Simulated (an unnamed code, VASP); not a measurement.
## Two plane-wave programs on ScAl3N4

```
Sc Al N
1.0
    -3.20931    0.00000    0.00000
     0.00000    5.60611   -0.00229
     1.60466   -2.80098   -5.03528
Sc Al N
1 3 4
Cartesian
  0.0000 1.8531 -0.0605
  -1.6047 4.6888 -0.0025
  -1.6047 0.9153 -2.5576
  0.0000 3.7620 -2.4820
  -1.6047 -0.9487 -3.0253
  0.0000 1.8908 -3.0778
  -1.6047 0.8180 -0.6779
  0.0000 3.8442 -0.5733
```

Alike in both runs: functional PBEsol; k mesh 6 × 6 × 6; occupations gaussian, width 0.1 eV; no spin polarisation.

The unnamed code relaxed the structure, and its values are those at the end. VASP's run is a single point on that final structure, the one shown.

|  | VASP | unnamed code |
| --- | --- | --- |
| version | VASP 6.6.1 | unnamed code |
| potentials or method | VASP PAW PBE potentials, release 64 (Sc_sv, Al, N) | scalar-relativistic, plane waves, PAW |
| plane-wave cutoff (eV) | 600 | 420 |
| valence electrons in the cell | 40 | 40 |

The unnamed code gave:

* gap on the k mesh at the Fermi level (eV): 3.61
* least direct gap on the mesh (eV): 3.72
* pressure (GPa): 0.0
* rms of the force components (eV/Å): 0.008

Q: What did VASP give for the same quantities?

A: gap on the k mesh at the Fermi level (eV): 3.63; least direct gap on the mesh (eV): 3.74; pressure (GPa): 0.1; rms of the force components (eV/Å): 0.021.

VASP's potentials were made for PBE, not for PBEsol, and the unnamed code warns of the same on its side.

Run times:

|  | unnamed code | VASP |
| --- | --- | --- |
| wall time | 29 s | not given |
| run on | 4 threads | 1 core |
| processor | Intel Xeon Platinum 8488C (Sapphire Rapids) | virtual AMD Turin |
| launch command | `dft run input.yaml --threads 4 --pin off --max-ram 12288MiB --backend cpu --events-out ev --progress --plain --runs-dir out` | `mpirun -np 1 vasp_std > vasp.out` |

Each run was timed once on a host shared with other jobs, which can slow it. The unnamed code's time covers its whole relaxation, of 6 steps. The unnamed code was a development build. These times show the scale of the cost.
